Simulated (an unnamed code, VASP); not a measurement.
Zn27TeS26: VASP beside the unnamed code

```
Zn Te S
1.0
     0.00000    8.10600    8.10600
     8.10600    0.00000    8.10600
     8.10600    8.10600    0.00000
Zn Te S
27 1 26
Direct
  0.08333 0.08333 0.08333
  0.08333 0.08333 0.41667
  0.08333 0.08333 0.75000
  0.08333 0.41667 0.08333
  0.08333 0.41667 0.41667
  0.08333 0.41667 0.75000
  0.08333 0.75000 0.08333
  0.08333 0.75000 0.41667
  0.08333 0.75000 0.75000
  0.41667 0.08333 0.08333
  0.41667 0.08333 0.41667
  0.41667 0.08333 0.75000
  0.41667 0.41667 0.08333
  0.41667 0.41667 0.41667
  0.41667 0.41667 0.75000
  0.41667 0.75000 0.08333
  0.41667 0.75000 0.41667
  0.41667 0.75000 0.75000
  0.75000 0.08333 0.08333
  0.75000 0.08333 0.41667
  0.75000 0.08333 0.75000
  0.75000 0.41667 0.08333
  0.75000 0.41667 0.41667
  0.75000 0.41667 0.75000
  0.75000 0.75000 0.08333
  0.75000 0.75000 0.41667
  0.75000 0.75000 0.75000
  0.00000 0.00000 0.00000
  0.00000 0.00000 0.33333
  0.00000 0.00000 0.66667
  0.00000 0.33333 0.00000
  0.00000 0.33333 0.33333
  0.00000 0.33333 0.66667
  0.00000 0.66667 0.00000
  0.00000 0.66667 0.33333
  0.00000 0.66667 0.66667
  0.33333 0.00000 0.00000
  0.33333 0.00000 0.33333
  0.33333 0.00000 0.66667
  0.33333 0.33333 0.00000
  0.33333 0.33333 0.33333
  0.33333 0.33333 0.66667
  0.33333 0.66667 0.00000
  0.33333 0.66667 0.33333
  0.33333 0.66667 0.66667
  0.66667 0.00000 0.00000
  0.66667 0.00000 0.33333
  0.66667 0.00000 0.66667
  0.66667 0.33333 0.00000
  0.66667 0.33333 0.33333
  0.66667 0.33333 0.66667
  0.66667 0.66667 0.00000
  0.66667 0.66667 0.33333
  0.66667 0.66667 0.66667
```

Alike in both runs: task relaxation of the atoms; functional PBE; k mesh 2 × 2 × 2; occupations fermi-dirac, width 0.01 eV; no spin polarisation.

|  | VASP | unnamed code |
| --- | --- | --- |
| version | VASP 6.6.1 | unnamed code |
| potentials or method | VASP PAW PBE potentials, release 64 (Zn, Te, S) | plane-wave PAW, scalar-relativistic |
| plane-wave cutoff (eV) | 520 | 420 |
| valence electrons in the cell | 486 | 496 |

```tsv
	VASP	unnamed code	unnamed code less VASP
gap on the k mesh at the Fermi level, each at its own relaxed structure (eV)	1.94	1.94	-0.002
```

VASP's potentials hold 486 valence electrons a cell and the unnamed code's 496, so a difference there can come from the potentials and not from the codes. The unnamed code's warnings: stress scf threshold loose.

Neither program's run includes spin-orbit coupling.

Cost of the runs:

- unnamed code: 67 s of wall time on 4 threads of an Intel Xeon Platinum 8488C (Sapphire Rapids), started by `dft run input.yaml --threads 4 --pin off --max-ram 8192MiB --backend cpu --events-out ev --progress --plain --runs-dir out`.

Each time is that of a single run on a host shared with other jobs, which can slow it. The unnamed code's time covers its whole relaxation, of 4 steps. The unnamed code was a development build. These times show the scale of the cost.
